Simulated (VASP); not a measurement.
# Ga (Im-3m) in VASP: notebook

Runs on Ga. Level: PBE. Tasks: single point.

Everything below comes from runs of VASP 6.6.1. Logs are shortened: lines on timing, memory, paths and dates and some standing lists are left out, and cuts for length are marked.

### Step 1. The cell of the first run

It takes space group Im-3m (No. 229, cubic). The conventional cell has a = 3.376 Å, b = 3.376 Å, c = 3.376 Å, α = 90.00°, β = 90.00°, γ = 90.00°. Ga (site symmetry m-3m) has 14 Ga at 2.92 to 3.38 Å within 3.9 Å.

This isn't the form of Ga at room conditions, which is orthorhombic.

### Step 2. Single point, PBE

File INCAR:

```
  PREC = Accurate
  ENCUT = 500
  EDIFF = 1E-6
  ISMEAR = -1
  SIGMA = 0.03
  LREAL = False
  LASPH = True
  NELM = 120
  ALGO = Normal
  ISIF = 2
  LWAVE = False
  LCHARG = False
  GGA = PE
  NBANDS = 12
  GGA_COMPAT = False
```

File KPOINTS:

```
Automatic mesh
0
Gamma
  8 8 8
```

File POSCAR:

```
Ga
1.0
   -1.6879774911      1.6879774911      1.6879774911
    1.6879774911     -1.6879774911      1.6879774911
    1.6879774911      1.6879774911     -1.6879774911
Ga
1
Direct
    0.0000000000      0.0000000000      0.0000000000
```

Potentials or basis: VASP PAW PBE potentials, release 64 (Ga_d).

On the command line:

```console
$ cat potpaw_PBE.64/Ga_d/POTCAR > POTCAR
$ mpirun -np 1 vasp_std > vasp.out
```

OUTCAR:

```text
PREC = Accurate
   ENCUT = 500
   EDIFF = 1E-6
   ISMEAR = -1
   LREAL = False
   LASPH = True
   NELM = 120
   ISIF = 2
   GGA = PE

 ion  position               nearest neighbor table
   1  0.000  0.000  0.000-

  LATTYP: Found a body centered cubic cell.
 ALAT       =     3.3759549822

  Lattice vectors:

 A1 = (  -1.6879774911,   1.6879774911,   1.6879774911)
 A2 = (   1.6879774911,  -1.6879774911,   1.6879774911)
 A3 = (   1.6879774911,   1.6879774911,  -1.6879774911)

Analysis of symmetry for initial positions (statically):
=====================================================================
 Subroutine PRICEL returns:
 Original cell was already a primitive cell.

 Routine SETGRP: Setting up the symmetry group for a
 body centered cubic supercell.

 Subroutine GETGRP returns: Found 48 space group operations
 (whereof 48 operations were pure point group operations)
 out of a pool of 48 trial point group operations.

The static configuration has the point symmetry O_h .

Analysis of symmetry for dynamics (positions and initial velocities):
=====================================================================
 Subroutine PRICEL returns:
 Original cell was already a primitive cell.

 Routine SETGRP: Setting up the symmetry group for a
 body centered cubic supercell.

 Subroutine GETGRP returns: Found 48 space group operations
 (whereof 48 operations were pure point group operations)
 out of a pool of 48 trial point group operations.

The dynamic configuration has the point symmetry O_h .

 Subroutine INISYM returns: Found 48 space group operations
 (whereof 48 operations are pure point group operations),
 and found     1 'primitive' translations

----------------------------------------------------------------------------------------

                                     Primitive cell

  volume of cell :      19.2380

  direct lattice vectors                    reciprocal lattice vectors
    -1.687977491  1.687977491  1.687977491     0.000000000  0.296212481  0.296212481
     1.687977491 -1.687977491  1.687977491     0.296212481  0.000000000  0.296212481
     1.687977491  1.687977491 -1.687977491     0.296212481  0.296212481  0.000000000

  length of vectors
     2.923662777  2.923662777  2.923662777     0.418907708  0.418907708  0.418907708

  position of ions in fractional coordinates (direct lattice)
     0.000000000  0.000000000  0.000000000
[... 81 lines left out ...]
   NFREE  =      0    steps in history (QN), initial steepest desc. (CG)
   ISIF   =      2    stress and relaxation
   ISYM   =      2    0-nonsym 1-usesym 2-fastsym
   POTIM  = 0.5000    time-step for ionic-motion
   TEBEG  =    0.0;   TEEND  =   0.0 temperature during run
   PSTRESS=    0.0 pullay stress
   NELECT =      13.0000    total number of electrons
   NUPDOWN=      -1.0000    fix difference up-down
   EMIN   =  10.00;   EMAX   =-10.00  energy-range for DOS
   EFERMI =   0.00;   METHOD = LEGACY
   ISMEAR =    -1;   SIGMA  =   0.03  broadening in eV -4-tet -1-fermi 0-gaus
   EFERMI_NEDOS =   21; number of points for ismear=-14 and -15
   IALGO  =     38    algorithm
   IMIX   =      4    mixing-type and parameters
     AMIX     =   0.40;   BMIX     =  1.00
     AMIX_MAG =   1.60;   BMIX_MAG =  1.00
  volume/ion in A,a.u.               =      19.24       129.82
  Fermi-wavevector in a.u.,A,eV,Ry     =   1.436600  2.714781 28.079983  2.063821
  Thomas-Fermi vector in A             =   2.555771
   LORBIT       =      0    0 simple, 1 ext, 2 COOP (PROOUT), +10 PAW based schemes
   GGA     = PE    functional components
   LHFCALC =     F    Hartree Fock is set to
   AEXX    =    0.0000 exact exchange contribution
   IVDW    =     0    specifies the selected vdW correction
   LEPSILON=     F    determine dielectric tensor
   LRPA    =     F    only Hartree local field effects (RPA)
 non-spin polarized calculation
  energy-cutoff  :      500.00
  volume of cell :       19.24
 maximum number of plane-waves:       496
 NGX is ok and might be reduce to    24
   NGX = 11   NGY = 11   NGZ = 11

 number of electron      12.9999990 magnetization

 Free energy of the ion-electron system (eV)
  ---------------------------------------------------
  ext. energy  EPLUGINS =         0.00000000
  ---------------------------------------------------
  free energy    TOTEN  =        -2.83306588 eV

  energy without entropy =       -2.82873070  energy(sigma->0) =       -2.83089829

 E-fermi :   5.5339     XC(G=0): -10.9242

 val. band max:        5.5296481511   @ k =  -0.3750   0.5000   0.2500
 cond. band min:       5.8084927765   @ k =   0.2500   0.2500   0.1250
 fundamental gap:      0.2788446253
 Fermi energy:         5.5339226429

 k-point     1 :       0.0000    0.0000    0.0000
  band No.  band energies     occupation
      1      -9.5346      2.00000
      2      -9.5346      2.00000
      3      -9.5346      2.00000
      4      -9.3560      2.00000
      5      -9.3560      2.00000
      6      -5.5124      2.00000
      7      17.7143      0.00000
      8      17.7143      0.00000
      9      17.7143      0.00000
     10      22.3574      0.00000
     11      22.3574      0.00000
     12      22.3574      0.00000
[... 331 lines left out ...]
 k-point    24 :      -0.3750    0.3750    0.2500
  band No.  band energies     occupation
      1      -9.5354      2.00000
      2      -9.4748      2.00000
      3      -9.4414      2.00000
      4      -9.3856      2.00000
      5      -9.3053      2.00000
      6      -0.0345      2.00000
      7       6.6678      0.00000
      8       9.2412      0.00000
      9      10.9702      0.00000
     10      14.3561      0.00000
     11      20.5414      0.00000
     12      23.6103      0.00000

 [... further k-points ...]

------------------------ aborting loop because EDIFF is reached ----------------------------------------

  FORCE on cell =-STRESS in cart. coord.  units (eV):
  Direction    XX          YY          ZZ          XY          YZ          ZX
  --------------------------------------------------------------------------------------
  -------------------------------------------------------------------------------------
  Total        0.0170793      0.0170793      0.0170793      0.0000000     -0.0000000     -0.0000000
  in kB        1.4223983      1.4223983      1.4223983      0.0000000     -0.0000000     -0.0000000
  external PRESSURE =       1.4223983 kB  Pullay stress =       0.0000000 kB

 VOLUME and BASIS-vectors are now :
 -----------------------------------------------------------------------------
  energy-cutoff  :      500.00
  volume of cell :       19.24
      direct lattice vectors                 reciprocal lattice vectors
    -1.687977491  1.687977491  1.687977491     0.000000000  0.296212481  0.296212481
     1.687977491 -1.687977491  1.687977491     0.296212481  0.000000000  0.296212481
     1.687977491  1.687977491 -1.687977491     0.296212481  0.296212481  0.000000000

 POSITION                                       TOTAL-FORCE (eV/Angst)
 -----------------------------------------------------------------------------------
      0.00000      0.00000      0.00000         0.000000      0.000000     -0.000000
 -----------------------------------------------------------------------------------
    total drift:                               -0.000000      0.000000      0.000000

  FREE ENERGIE OF THE ION-ELECTRON SYSTEM (eV)
  ---------------------------------------------------
  free  energy   TOTEN  =        -2.8330658798 eV

  energy  without entropy=       -2.8287306986  energy(sigma->0) =       -2.83089829
```

OSZICAR:

```text
N       E                     dE             d eps       ncg     rms          rms(c)
DAV:   1     0.414616254614E+02    0.41462E+02   -0.66880E+03   772   0.177E+03
DAV:   2    -0.853658391459E+00   -0.42315E+02   -0.41235E+02   744   0.256E+02
DAV:   3    -0.284294763643E+01   -0.19893E+01   -0.19841E+01   788   0.443E+01
DAV:   4    -0.285904258667E+01   -0.16095E-01   -0.16093E-01   860   0.426E+00
DAV:   5    -0.285921047939E+01   -0.16789E-03   -0.16789E-03   828   0.403E-01    0.782E-01
DAV:   6    -0.283847094864E+01    0.20740E-01   -0.32097E-02   880   0.353E+00    0.395E-01
DAV:   7    -0.283359591585E+01    0.48750E-02   -0.64466E-03  1072   0.128E+00    0.108E-01
DAV:   8    -0.283306153798E+01    0.53438E-03   -0.56546E-04   904   0.419E-01    0.740E-03
DAV:   9    -0.283306477108E+01   -0.32331E-05   -0.59776E-06   956   0.336E-02    0.326E-03
DAV:  10    -0.283306591169E+01   -0.11406E-05   -0.31669E-07   552   0.582E-03    0.248E-04
DAV:  11    -0.283306587984E+01    0.31852E-07   -0.38881E-08   476   0.199E-03
   1 F= -.28330659E+01 E0= -.28308983E+01  d E =-.433518E-02
```

It took 3.7 s on 1 thread of Intel Xeon Platinum 8375C at 2.90GHz (Ice Lake), shared host; peak memory 0.13 GiB.

Results:

| Quantity | Value |
| --- | --- |
| Free energy | -2.8331 eV |
| Pressure | 0.1 GPa |
| Band gap on the k mesh | zero (an odd number of electrons rules out a gap without spin polarisation) |

Levels at points of the mesh, in eV from the Fermi level:
```csv
k point,band 4,band 5,band 6,band 7,band 8,band 9
"(0.00, 0.00, 0.00)",-14.89,-14.89,-11.05,12.18,12.18,12.18
"(0.50, 0.00, 0.00)",-14.89,-14.78,-4.63,-3.79,6.76,8.78
"(0.50, 0.50, 0.50)",-14.81,-14.81,1.14,1.46,1.46,1.46
```

### Step 3. Single point, PBE

File INCAR:

```
PREC = Accurate ; ENCUT = 500
EDIFF = 1E-6 ; ISMEAR = -1
SIGMA = 0.03 ; LREAL = F
LASPH = T ; NELM = 120
ALGO = Normal ; ISIF = 2
LWAVE = F ; LCHARG = F
GGA = PE ; NBANDS = 12
GGA_COMPAT = F
```

File KPOINTS:

```
Automatic mesh
0
Gamma
  13 13 13
```

POSCAR is that of step 2.

Potentials or basis: VASP PAW PBE potentials, release 64 (Ga_d).

On the command line:

```console
$ cat potpaw_PBE.64/Ga_d/POTCAR > POTCAR
$ mpirun -np 1 vasp_std > vasp.out
```

It took 7.4 s on 1 thread of Intel Xeon Platinum 8375C at 2.90GHz (Ice Lake), shared host; peak memory 0.15 GiB.

It converged, with:

```yaml
Free_energy: -2.8747 eV
Pressure: -0.2 GPa
Band_gap_on_the_k_mesh: zero (an odd number of electrons rules out a gap without spin polarisation)
```

Levels at points of the mesh, in eV from the Fermi level:
| k point | band 4 | band 5 | band 6 | band 7 | band 8 | band 9 |
| --- | --- | --- | --- | --- | --- | --- |
| (0.00, 0.00, 0.00) | -14.76 | -14.76 | -10.92 | 12.31 | 12.31 | 12.31 |

The gap in the log of VASP goes by the Fermi energy; the results here count the filled bands.